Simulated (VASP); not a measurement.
# Al16N15 (a cell with a defect) in VASP: a series of runs, part 2 of 2

VASP 6.6.1.

### 3 Single point, PBE

INCAR reads:

```
ALGO = Normal
EDIFF = 1E-6
ENCUT = 520
GGA = PE
GGA_COMPAT = F
ISIF = 2
ISMEAR = -1
LASPH = T
LCHARG = T
LELF = T
LREAL = Auto
LVHAR = T
LWAVE = F
NBANDS = 82
NELECT = 120.0
NELM = 120
PREC = Accurate
SIGMA = 0.01
```

KPOINTS reads:

```
k-points
0
Gamma
  1 1 1
```

POSCAR reads:

```
Al16N15
1.0
    6.2604124000      0.0000000600      0.0000000000
   -3.1302062500      5.4216761500      0.0000000000
    0.0000000000      0.0000000000     10.0361163400
Al N
16 15
Direct
    0.3346256489      0.1666866399      0.1931868797
    0.1643674534      0.3369343612      0.5045380931
    0.3346215947      0.1666881154      0.7526200120
    0.1630125049      0.3382970394      0.9940988787
    0.3322771771      0.6655146638      0.2455342203
    0.1643733312      0.8261841663      0.5045358013
    0.3389941699      0.6688652880      0.7480890761
    0.1630217016      0.8234818655      0.9940935978
    0.8358031196      0.1690346167      0.2455372095
    0.6751237206      0.3369352778      0.5045266345
    0.8324355051      0.1623086525      0.7480891757
    0.6778282028      0.3382889181      0.9940930996
    0.8358044915      0.6655174249      0.2455377077
    0.6679563708      0.8333509481      0.5001638911
    0.8324316054      0.6688697092      0.7480968480
    0.6679475739      0.8333531614      0.9945302208
    0.8338444784      0.6674644243      0.4476244443
    0.1652116890      0.3361015929      0.1886266496
    0.3346169624      0.1666881154      0.9603877310
    0.1689037537      0.3323992323      0.6988530984
    0.3361793253      0.6674653520      0.4476217541
    0.1652096649      0.8278552363      0.1886217672
    0.3363840130      0.6675677189      0.9408327564
    0.1689034440      0.8352463084      0.6988573829
    0.8338429690      0.1651302891      0.4476210566
    0.6734587100      0.3361050917      0.1886234611
    0.8337378849      0.1649207598      0.9408335535
    0.6660577470      0.3324005179      0.6988505077
    0.6679606474      0.8333527926      0.1992480888
    0.8337356103      0.6675715867      0.9408445140
    0.6679524383      0.8333494725      0.6924573973
```

Potentials or basis: VASP PAW PBE potentials, release 64 (Al, N).

Command:

```bash
cat potpaw_PBE.64/Al/POTCAR potpaw_PBE.64/N/POTCAR > POTCAR
mpirun -np 1 vasp_gam > vasp.out
```

OUTCAR:

```text
EDIFF = 1E-6
   ENCUT = 520
   GGA = PE
   ISIF = 2
   ISMEAR = -1
   LASPH = T
   LREAL = Auto
   NELECT = 120.0
   NELM = 120
   PREC = Accurate

 ion  position               nearest neighbor table
   1  0.335  0.167  0.193-  18 1.84  22 1.84  26 1.84  19 2.34  12 2.73   8 2.73   4 2.73  13 3.17
                             9 3.17   5 3.17   5 3.17   9 3.17  13 3.17
   2  0.164  0.337  0.505-  25 1.88  21 1.88  20 1.95   7 3.04  11 3.04  10 3.06   6 3.06   3 3.10
                            14 3.13  14 3.13   9 3.15   5 3.15   6 3.20  10 3.20
   3  0.335  0.167  0.753-  20 1.88  28 1.88  24 1.88  19 2.09  12 3.06   8 3.06   4 3.06   2 3.10
                             6 3.10  10 3.10   7 3.13  15 3.13  11 3.13  11 3.13  15 3.13   7 3.13
   4  0.163  0.338  0.994-  23 1.86  27 1.86  19 1.89  18 1.95   1 2.73   8 3.04  12 3.04   7 3.05
                            11 3.05   3 3.06   9 3.08   5 3.08  16 3.13  16 3.13  12 3.22   8 3.22
   5  0.332  0.666  0.246-  22 1.88  18 1.88  29 1.88  21 2.03   4 3.08   8 3.08  16 3.11  13 3.11
                             9 3.11  14 3.14   6 3.15   2 3.15   9 3.15  13 3.15   1 3.17   1 3.17
[... 265 lines left out ...]
      1      -9.1460      2.00000
      2      -8.3797      2.00000
      3      -8.2241      2.00000
      4      -7.3860      2.00000
      5      -7.3859      2.00000
      6      -7.2339      2.00000
[... 64 lines left out ...]
     71      11.7225      0.00000
     72      11.8452      0.00000
 [bands above 72 left out]

------------------------ aborting loop because EDIFF is reached ----------------------------------------

  FORCE on cell =-STRESS in cart. coord.  units (eV):
  Direction    XX          YY          ZZ          XY          YZ          ZX
  --------------------------------------------------------------------------------------
  -------------------------------------------------------------------------------------
  Total      -12.6580932    -12.6666557    -49.9550151     -0.0015805     -0.0019217     -0.0011816
  in kB      -59.5355907    -59.5758633   -234.9565041     -0.0074339     -0.0090383     -0.0055573
  external PRESSURE =    -118.0226527 kB  Pullay stress =       0.0000000 kB

 VOLUME and BASIS-vectors are now :
 -----------------------------------------------------------------------------
  energy-cutoff  :      520.00
  volume of cell :      340.65
      direct lattice vectors                 reciprocal lattice vectors
     6.260412400  0.000000060  0.000000000     0.159733885  0.092222403  0.000000000
    -3.130206250  5.421676150  0.000000000    -0.000000002  0.184444804  0.000000000
     0.000000000  0.000000000 10.036116340     0.000000000  0.000000000  0.099640136

 POSITION                                       TOTAL-FORCE (eV/Angst)
 -----------------------------------------------------------------------------------
      1.57313      0.90372      1.93885        -0.000301     -0.000766      0.002989
     -0.02567      1.82675      5.06360         0.003260     -0.001780      0.002504
      1.57310      0.90373      7.55338         0.003986     -0.001046     -0.005298
     -0.03841      1.83414      9.97689        -0.001478      0.001537     -0.000984
     -0.00301      3.60821      2.46421         0.003006      0.002583      0.002583
     -1.55708      4.47930      5.06358         0.000459      0.001787      0.003641
[... 23 lines left out ...]
      3.12989      3.61936      9.44243        -0.003973      0.002364      0.002254
      1.57310      4.51815      6.94958        -0.000632     -0.000204      0.008348
 -----------------------------------------------------------------------------------
    total drift:                                0.012879      0.002732     -0.004245

  FREE ENERGIE OF THE ION-ELECTRON SYSTEM (eV)
  ---------------------------------------------------
  free  energy   TOTEN  =      -237.8079241880 eV

  energy  without entropy=     -237.8078971541  energy(sigma->0) =     -237.80791067
```

OSZICAR:

```text
N       E                     dE             d eps       ncg     rms          rms(c)
DAV:   1     0.797423374544E+03    0.79742E+03   -0.62445E+04   164   0.138E+03
DAV:   2    -0.182984870693E+03   -0.98041E+03   -0.92572E+03   206   0.303E+02
DAV:   3    -0.275888138745E+03   -0.92903E+02   -0.91886E+02   192   0.958E+01
DAV:   4    -0.277957041979E+03   -0.20689E+01   -0.20616E+01   200   0.159E+01
DAV:   5    -0.277987967652E+03   -0.30926E-01   -0.30885E-01   192   0.200E+00    0.345E+01
DAV:   6    -0.237799578023E+03    0.40188E+02   -0.17705E+02   176   0.358E+01    0.125E+01
DAV:   7    -0.237848169535E+03   -0.48592E-01   -0.50311E+00   192   0.722E+00    0.839E+00
DAV:   8    -0.237821772438E+03    0.26397E-01   -0.85566E-01   190   0.337E+00    0.212E+00
DAV:   9    -0.237843399024E+03   -0.21627E-01   -0.12121E+00   200   0.209E+00    0.146E+00
DAV:  10    -0.237804698847E+03    0.38700E-01   -0.26743E-01   206   0.117E+00    0.557E-01
DAV:  11    -0.237807108982E+03   -0.24101E-02   -0.36002E-02   184   0.541E-01    0.406E-01
DAV:  12    -0.237807302883E+03   -0.19390E-03   -0.15928E-02   184   0.314E-01    0.188E-01
DAV:  13    -0.237808079018E+03   -0.77613E-03   -0.62290E-03   192   0.198E-01    0.845E-02
DAV:  14    -0.237807932734E+03    0.14628E-03   -0.86199E-04   176   0.714E-02    0.326E-02
DAV:  15    -0.237807922823E+03    0.99110E-05   -0.11362E-04   192   0.338E-02    0.141E-02
DAV:  16    -0.237807924090E+03   -0.12671E-05   -0.41720E-05   192   0.140E-02    0.810E-03
DAV:  17    -0.237807924188E+03   -0.97932E-07   -0.30235E-06   112   0.508E-03
   1 F= -.23780792E+03 E0= -.23780791E+03  d E =-.270338E-04
```

stdout:

```text
POSCAR found type information on POSCAR AlN
 POSCAR found :  2 types and      31 ions
 scaLAPACK will be used
 LDA part: xc-table for (Slater+PW92), standard interpolation
 POSCAR, INCAR and KPOINTS ok, starting setup
 FFT: planning ... GRIDC
 FFT: planning ... GRID_SOFT
 FFT: planning ... GRID
 WAVECAR not read
 entering main loop
 the old and the new charge density differ
 old charge density:   123.00000 new  120.00000
    0.345E+01
```

It took 79 s on 1 thread of Intel Xeon 8481C, shared host; peak memory 0.4 GiB.

Results:

```yaml
Free_energy: -237.8079 eV
Largest_force: 0.019 eV/Å
```

Forces on the atoms (eV/Å):
```
Al   0.000 -0.001  0.003
Al   0.003 -0.002  0.003
Al   0.004 -0.001 -0.005
Al  -0.001  0.002 -0.001
Al   0.003  0.003  0.003
Al   0.000  0.002  0.004
Al  -0.002  0.002 -0.003
Al  -0.001 -0.004  0.000
Al   0.000 -0.002  0.003
Al  -0.003 -0.001  0.004
Al  -0.002  0.003 -0.003
Al   0.004  0.001  0.000
Al  -0.001  0.001  0.003
Al   0.001  0.000 -0.009
Al   0.002 -0.001 -0.003
Al   0.000  0.000  0.003
N   -0.013  0.007 -0.013
N   -0.002  0.001  0.001
N    0.000  0.000 -0.008
N   -0.002  0.001  0.008
N    0.012  0.006 -0.012
N    0.000 -0.001  0.001
N    0.003  0.002  0.004
N   -0.001 -0.002  0.008
N    0.000 -0.015 -0.012
N    0.001  0.000  0.001
N   -0.001 -0.004  0.004
N    0.001  0.001  0.008
N   -0.001  0.000  0.000
N   -0.004  0.002  0.002
N   -0.001  0.000  0.008
```

Levels at points of the mesh, in eV from the Fermi level:
| k point | band 58 | band 59 | band 60 | band 61 | band 62 | band 63 |
| --- | --- | --- | --- | --- | --- | --- |
| (0.00, 0.00, 0.00) | -0.15 | -0.15 | -0.10 | 0.10 | 4.31 | 4.53 |

Caveat: the k points lie up to 1.16 Å⁻¹ apart, too coarse for converged energies, forces and pressures; the cell carries a net charge on a neutralising background, which shifts energy and pressure; the cell is charged against a uniform background, so pressure and absolute levels hang on convention.

### 4 Single point, PBE

INCAR reads:

```
PREC     = Accurate       # precision mode
ENCUT    = 520            # plane-wave cutoff, eV
EDIFF    = 1E-6           # SCF threshold, eV
ISMEAR   = -1             # smearing method
SIGMA    = 0.01           # smearing width, eV
LREAL    = Auto         
LASPH    = True           # aspherical terms in the spheres
NELM     = 120            # most SCF steps
ALGO     = Normal         # electronic algorithm
ISIF     = 2              # what is computed and relaxed
LWAVE    = False          # write WAVECAR
LCHARG   = False          # write CHGCAR
GGA      = PE             # functional
NBANDS   = 82             # bands
NELECT   = 120.0        
GGA_COMPAT= False
```

KPOINTS reads:

```
Automatic mesh
0
Gamma
  1 1 1
```

POSCAR reads:

```
Al16N15
1.0
    6.2604124000      0.0000000600      0.0000000000
   -3.1302062500      5.4216761500      0.0000000000
    0.0000000000      0.0000000000     10.0361163400
Al N
16 15
Direct
    0.3337081895      0.1667433832      0.1936190267
    0.1634499241      0.3369910841      0.5049702467
    0.3337040298      0.1667449398      0.7530521896
    0.1620950598      0.3383538233      0.9945309630
    0.3313597181      0.6655713863      0.2459663389
    0.1634558105      0.8262409263      0.5049679370
    0.3380767295      0.6689220602      0.7485212295
    0.1621041715      0.8235385932      0.9945256947
    0.8348855960      0.1690913922      0.2459693113
    0.6742062240      0.3369919276      0.5049587711
    0.8315179389      0.1623653413      0.7485213544
    0.6769106566      0.3383457373      0.9945251841
    0.8348869162      0.6655741614      0.2459697977
    0.6670388327      0.8334076017      0.5005960264
    0.8315141445      0.6689264300      0.7485289649
    0.6670300593      0.8334098421      0.9949623782
    0.8329268883      0.6675211190      0.4480565578
    0.1642942039      0.3361582600      0.1890588120
    0.3336994087      0.1667449328      0.9608198633
    0.1679861189      0.3324559094      0.6992852206
    0.3352618845      0.6675221194      0.4480538435
    0.1642921194      0.8279119939      0.1890538711
    0.3354664728      0.6676243999      0.9412649362
    0.1679859011      0.8353029573      0.6992895460
    0.8329254157      0.1651870106      0.4480531419
    0.6725411771      0.3361617959      0.1890555996
    0.8328203198      0.1649774250      0.9412656547
    0.6651401777      0.3324572853      0.6992826714
    0.6670431427      0.8334094958      0.1996801942
    0.8328181582      0.6676283296      0.9412766900
    0.6670349046      0.8334061745      0.6928895797
```

Command:

```bash
cat potpaw_PBE.64/Al/POTCAR potpaw_PBE.64/N/POTCAR > POTCAR
mpirun -np 1 vasp_gam > vasp.out
```

Run time: 62 s. Hardware: 1 thread of Intel Xeon 8481C, shared host; peak memory 0.39 GiB.

It converged, with:

- Free energy: -237.8078 eV
- Largest force: 0.019 eV/Å

Forces in eV/Å, atoms in the order of the input:
```
Al   0.000  0.001  0.005
Al   0.002 -0.001  0.002
Al   0.003  0.001 -0.005
Al  -0.002  0.001 -0.001
Al   0.002  0.002  0.003
Al   0.001  0.002  0.003
Al  -0.003  0.000 -0.003
Al  -0.001 -0.004 -0.001
Al   0.000 -0.003  0.002
Al  -0.002  0.000  0.004
Al   0.000  0.001 -0.002
Al   0.002  0.002  0.000
Al  -0.003  0.001  0.002
Al   0.001  0.000 -0.009
Al   0.002  0.000 -0.003
Al  -0.002  0.000  0.002
N   -0.012  0.007 -0.012
N   -0.001  0.001  0.001
N    0.001  0.000 -0.008
N   -0.002  0.001  0.008
N    0.012  0.007 -0.011
N    0.000 -0.001  0.001
N    0.004  0.002  0.003
N    0.000 -0.002  0.008
N    0.000 -0.015 -0.011
N    0.001  0.000  0.001
N    0.000 -0.005  0.003
N    0.001  0.001  0.008
N    0.000  0.000  0.000
N   -0.004  0.002  0.003
N    0.001  0.000  0.007
```

Levels at points of the mesh, in eV from the Fermi level:
```
           k point  band 56  band 57  band 58  band 59  band 60  band 61  band 62  band 63  band 64  band 65
(0.00, 0.00, 0.00)    -0.43    -0.43    -0.15    -0.15    -0.10     0.10     4.31     4.53     5.13     5.13
```

Caveat: the k points lie up to 1.16 Å⁻¹ apart, too coarse for converged energies, forces and pressures; the cell carries a net charge on a neutralising background, which shifts energy and pressure; the cell is charged against a uniform background, so pressure and absolute levels hang on convention.

### 5 Single point, PBE

INCAR reads:

```
SYSTEM = Al16N15
PREC = Accurate
ENCUT = 520
EDIFF = 1E-6
ISMEAR = -1
SIGMA = 0.01
LREAL = Auto
LASPH = .TRUE.
NELM = 120
ALGO = Normal
ISIF = 2
LWAVE = .FALSE.
LCHARG = .TRUE.
GGA = PE
LELF = .TRUE.
LVHAR = .TRUE.
NELECT = 120.0
NBANDS = 82
GGA_COMPAT = .FALSE.
```

KPOINTS reads:

```
regular mesh
0
G
  1 1 1
  0 0 0
```

POSCAR reads:

```
Al16N15
1.0
    6.2604124020      0.0000000589      0.0000000000
   -3.1302062520      5.4216761488      0.0000000000
    0.0000000000      0.0000000000     10.0361163400
Al N
16 15
Direct
    0.3353623472      0.1652115156      0.2454522929
    0.1675846536      0.3330506574      0.5000645969
    0.3320896637      0.1685579439      0.7480480310
    0.1675628395      0.3330080484      0.9945489676
    0.3353666660      0.6686016856      0.2454650805
    0.1743337621      0.8364490371      0.5044409313
    0.3320684098      0.6620033674      0.7480397034
    0.1772953454      0.8378684676      0.9940385500
    0.8320059317      0.1652411417      0.2454817035
    0.6641805637      0.3262795457      0.5044536617
    0.8386514024      0.1685740993      0.7480372538
    0.6626851851      0.3232848185      0.9940294046
    0.8342482123      0.6663662506      0.1934274426
    0.6641657685      0.8364426244      0.5044418650
    0.8342260691      0.6663607852      0.7524695828
    0.6626685570      0.8378967675      0.9940478459
    0.3334690928      0.1671927662      0.4476414306
    0.1675572132      0.3330015123      0.1991604353
    0.3333339375      0.1672250183      0.9408930494
    0.1676220209      0.3330275309      0.6925768335
    0.3334116837      0.6647989425      0.4476539245
    0.1730346279      0.8357464266      0.1886495705
    0.3333258598      0.6644967503      0.9408977307
    0.1656741901      0.8320680421      0.6988137016
    0.8358324206      0.1671814246      0.4476405431
    0.6648376446      0.3275631487      0.1886580546
    0.8360697327      0.1672641249      0.9408950890
    0.6685484408      0.3349263425      0.6988191755
    0.6648492387      0.8357684093      0.1886773590
    0.8342079042      0.6663561640      0.9603218187
    0.6685188151      0.8320951999      0.6988144497
```

Command:

```bash
cat potpaw_PBE.64/Al/POTCAR potpaw_PBE.64/N/POTCAR > POTCAR
mpirun -np 1 vasp_gam > vasp.out
```

Run time: 61 s. Hardware: 1 thread of Intel Xeon 8481C, shared host; peak memory 0.39 GiB.

The run converged. Its results:

```
Free energy   : -237.8079 eV
Largest force : 0.024 eV/Å
```

Forces on the atoms (eV/Å):
```
Al   0.006 -0.001  0.010
Al   0.000 -0.002  0.002
Al   0.014 -0.011  0.001
Al   0.003 -0.001  0.001
Al  -0.001  0.006  0.010
Al   0.002  0.002  0.003
Al  -0.003  0.015  0.002
Al   0.015  0.005  0.000
Al  -0.007 -0.002  0.008
Al   0.003 -0.003  0.002
Al  -0.014 -0.009  0.002
Al   0.004 -0.016  0.002
Al  -0.001 -0.002  0.009
Al  -0.001  0.001  0.003
Al   0.003  0.000  0.000
Al  -0.012  0.010  0.001
N   -0.012  0.005 -0.019
N    0.002  0.002  0.001
N   -0.001  0.001 -0.002
N   -0.003  0.001 -0.010
N    0.002 -0.013 -0.020
N    0.003  0.001 -0.002
N   -0.004  0.005 -0.002
N    0.005  0.005  0.011
N    0.011  0.006 -0.017
N    0.001 -0.002 -0.002
N   -0.005 -0.001 -0.002
N   -0.001 -0.007  0.010
N   -0.003  0.001 -0.003
N    0.001  0.001 -0.011
N   -0.006  0.005  0.010
```

Levels at points of the mesh, in eV from the Fermi level:
| k point | band 56 | band 57 | band 58 | band 59 | band 60 | band 61 | band 62 | band 63 | band 64 | band 65 |
| --- | --- | --- | --- | --- | --- | --- | --- | --- | --- | --- |
| (0.00, 0.00, 0.00) | -0.43 | -0.43 | -0.15 | -0.15 | -0.10 | 0.10 | 4.31 | 4.53 | 5.13 | 5.13 |

Caveat: the k points lie up to 1.16 Å⁻¹ apart, too coarse for converged energies, forces and pressures; the cell carries a net charge on a neutralising background, which shifts energy and pressure; the cell is charged against a uniform background, so pressure and absolute levels hang on convention.
